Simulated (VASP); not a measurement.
**BTe: single point with PBE**

Crystal: BTe.

```
B Te
1.0
     3.88594    0.00000    0.00000
    -1.94297    3.36532    0.00000
     0.00000    0.00000    5.55134
B Te
2 2
Direct
  0.00000 0.00000 0.00000
  0.00000 0.00000 0.50000
  0.33333 0.66667 0.25000
  0.66667 0.33333 0.75000
```

| Property | Result |
| --- | --- |
| Program | VASP 6.6.1 |
| Task | single point |
| Functional | PBE |
| Potentials or basis | VASP PAW PBE potentials, release 64 (B, Te) |
| Cutoff | 500 eV |
| k mesh | 6 × 6 × 4 |
| Occupations | gaussian, width 0.1 eV |
| Spin | no spin polarisation |

- Pressure: -1.7 GPa
- Band gap on the k mesh: zero (bands 9 and 10 overlap by 1.62 eV)

Stress tensor (GPa, compression positive):
```
-7.78  0.00  0.00
 0.00 -7.78  0.00
 0.00  0.00 10.56
```

Levels at points of the mesh, in eV from the Fermi level:
| k point | band 6 | band 7 | band 8 | band 9 | band 10 | band 11 | band 12 | band 13 |
| --- | --- | --- | --- | --- | --- | --- | --- | --- |
| (0.00, 0.00, 0.00) | -2.11 | -1.35 | -1.35 | 0.08 | 0.66 | 1.10 | 1.10 | 2.71 |
| (0.50, 0.00, 0.00) | -5.19 | -4.64 | -0.44 | -0.30 | 0.17 | 0.28 | 1.20 | 3.95 |
| (0.00, 0.00, 0.50) | -1.81 | -1.81 | -1.81 | -0.48 | -0.48 | 1.61 | 1.61 | 1.61 |
| (0.50, 0.00, 0.50) | -3.46 | -2.90 | -2.90 | -0.79 | -0.79 | 2.44 | 2.44 | 4.36 |

Wall time 27 s on 1 thread of Intel Xeon 8481C, on a shared host, peak memory 0.18 GiB.

Caveat: the stress differs along the axes, from -8 to 11 GPa; spin-orbit coupling is left out, which moves the levels of the heavy elements.
